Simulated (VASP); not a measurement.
The system is P.

```
CELL_PARAMETERS angstrom
2.40783 0.00000 0.00000
0.00000 2.40783 0.00000
0.00000 0.00000 2.40783
ATOMIC_POSITIONS crystal
P 0.00000 0.00000 0.00000
```

This isn't the form of P at room conditions, which is orthorhombic.

Base run:

```yaml
Program: VASP 6.6.1
Functional: PBE
Dispersion: D3(BJ)
Potentials_or_basis: VASP PAW PBE potentials, release 64 (P)
Cutoff: 500 eV
k_mesh: 8 × 8 × 8
Occupations: gaussian, width 0.05 eV
Spin: no spin polarisation
```

Its results: band gap on the k mesh zero (an odd number of electrons rules out a gap without spin polarisation); pressure -0.4 GPa.

Task: The run is repeated on the same cell with these changes: functional from PBE to r2SCAN; cutoff from 500 eV to 550 eV; k mesh from 8 × 8 × 8 to 18 × 18 × 18. What comes out?

Result: Band gap on the k mesh zero (an odd number of electrons rules out a gap without spin polarisation); pressure 1.1 GPa.

Several settings changed at once.

Caveats: an odd number of electrons without spin polarisation forces a metal; a magnetic or distorted state may lie lower; the PAW data sets were made with another functional, which shifts forces and pressure a little (at least some runs).

Wall time of the runs: PBE+D3(BJ) single point, 2.3 s; r2SCAN+D3(BJ) single point, 48 s. They ran on one MPI rank of AMD EPYC 7R13 (Zen 3). Launch command: `mpirun -np 1 vasp_std > vasp.out`. The times give a sense of scale, and aren't a controlled comparison. The hosts were shared with other jobs, which can slow a run.
